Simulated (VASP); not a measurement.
Write the native input for VASP 6.6.1 that does the following.

```yaml
Task: single point
Functional: PBE
Dispersion: D3(BJ)
Potentials_or_basis: VASP PAW PBE potentials, release 64 (C, O)
Cutoff: 520 eV
k_mesh: 6 × 6 × 1
Occupations: gaussian, width 0.05 eV
Spin: no spin polarisation
Dipole_correction: yes
Further_INCAR_settings: LREAL = Auto; ALGO = Normal; EDIFF = 1e-07; NBANDS = 52
```

The structure of C17O lies in POSCAR:

```
C17O
1.0
    4.9298867130      0.0000000000      0.0000000000
   -0.0081547558      4.4132984516      0.0000000000
    0.0000000000      0.0000000000     23.6650337471
C O
17 1
Direct
    0.3745684085      0.7405378974      0.1690257467
    0.8745684085      0.7405378974      0.1690257467
    0.1243974091      0.6365956441      0.1920114160
    0.6243974091      0.6365956441      0.1920114160
    0.1240513173      0.4291046681      0.2380452569
    0.6240513173      0.4291046681      0.2380452569
    0.3738803179      0.3251624149      0.2610309261
    0.8738803179      0.3251624149      0.2610309261
    0.3735338584      0.1126520408      0.3070664644
    0.8735338584      0.1126520408      0.3070664644
    0.1233638388      0.0072945126      0.3289983678
    0.6233638388      0.0072945126      0.3289983678
    0.1229920122      0.7810454900      0.3748118563
    0.6229920122      0.7810454900      0.3748118563
    0.3728273188      0.6826774530      0.3936201337
    0.8728273188      0.6826774530      0.3936201337
    0.7478273188      0.9326774530      0.5563074149
    0.7478273188      0.9326774530      0.5077125127
```

These files were run (other wordings do the same):

INCAR

```
PREC = Accurate
ENCUT = 520
EDIFF = 1E-7
ISMEAR = 0
SIGMA = 0.05
LREAL = Auto
LASPH = T
NELM = 100
ALGO = Normal
ISIF = 2
LWAVE = F
LCHARG = F
LDIPOL = T
IDIPOL = 3
DIPOL = 0.5 0.5 0.311
GGA = PE
IVDW = 12
NBANDS = 52
```

KPOINTS

```
Automatic mesh
0
Gamma
  6 6 1
```

Potentials or basis: VASP PAW PBE potentials, release 64 (C, O).

The run is started by

```sh
$ cat potpaw_PBE.64/C/POTCAR potpaw_PBE.64/O/POTCAR > POTCAR
$ mpirun -np 1 vasp_std > vasp.out
```

It gave:

| Item | Value |
| --- | --- |
| Largest force | 2.960 eV/Å |
| Band gap on the k mesh | zero (bands 37 and 38 overlap by 0.03 eV) |
| Dispersion energy per atom | -0.109 eV |

Wall time 21 min on 1 thread of Intel(R) Xeon(R) Platinum 8259CL CPU @ 2.50GHz (Skylake/Cascade Lake), on a shared host, peak memory 0.71 GiB.
